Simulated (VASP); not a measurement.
Wanted: the native input for a VASP 6.6.1 run.

- Task: single point
- Functional: PBE
- Dispersion: D3(BJ)
- Potentials or basis: VASP PAW PBE potentials, release 64 (Ge_d)
- Cutoff: 520 eV
- k mesh: 9 × 9 × 1
- Occupations: gaussian, width 0.1 eV
- Spin: no spin polarisation
- Dipole correction: yes
- Further INCAR settings: ALGO = Normal; EDIFF = 1e-06; NBANDS = 36

The structure of Ge lies in POSCAR:

```
Ge
1.0
    4.0226895460      0.0000000000      0.0000000000
   -2.0113447730      3.4837513384      0.0000000000
    0.0000000000      0.0000000000     18.8685220369
Ge
4
Direct
    0.3333333333      0.6666666667      0.2747571330
    0.6666666667      0.3333333333      0.2384924474
    0.8888888889      0.1111111111      0.5919129233
    1.2222222222     -0.2222222222      0.5556482377
```

This cell differs from its parent crystal: layers slid over each other.

These files were run (other wordings do the same):

INCAR

```
SYSTEM = Ge
PREC = Accurate
ENCUT = 520
EDIFF = 1E-6
ISMEAR = 0
SIGMA = 0.1
LREAL = .False.
LASPH = .True.
NELM = 60
ALGO = Normal
ISIF = 2
LWAVE = .False.
LCHARG = .False.
LDIPOL = .True.
IDIPOL = 3
DIPOL = 0.5 0.5 0.415
GGA = PE
IVDW = 12
NBANDS = 36
```

KPOINTS

```
Automatic mesh
0
Gamma
  9 9 1
  0 0 0
```

Potentials or basis: VASP PAW PBE potentials, release 64 (Ge_d).

The run is started by

```console
$ cat potpaw_PBE.64/Ge_d/POTCAR > POTCAR
$ mpirun -np 1 vasp_std > vasp.out
```

It gave:

The largest force is 0.048 eV/Å and the band gap on the k mesh is 0.02 eV. The dispersion energy per atom is -0.172 eV.

Caveat: the cell differs from its parent crystal (layers slid over each other).

It took 2.7 min on 1 thread of Intel(R) Xeon(R) 6975P-C (Granite Rapids), on a shared host, peak memory 0.45 GiB.
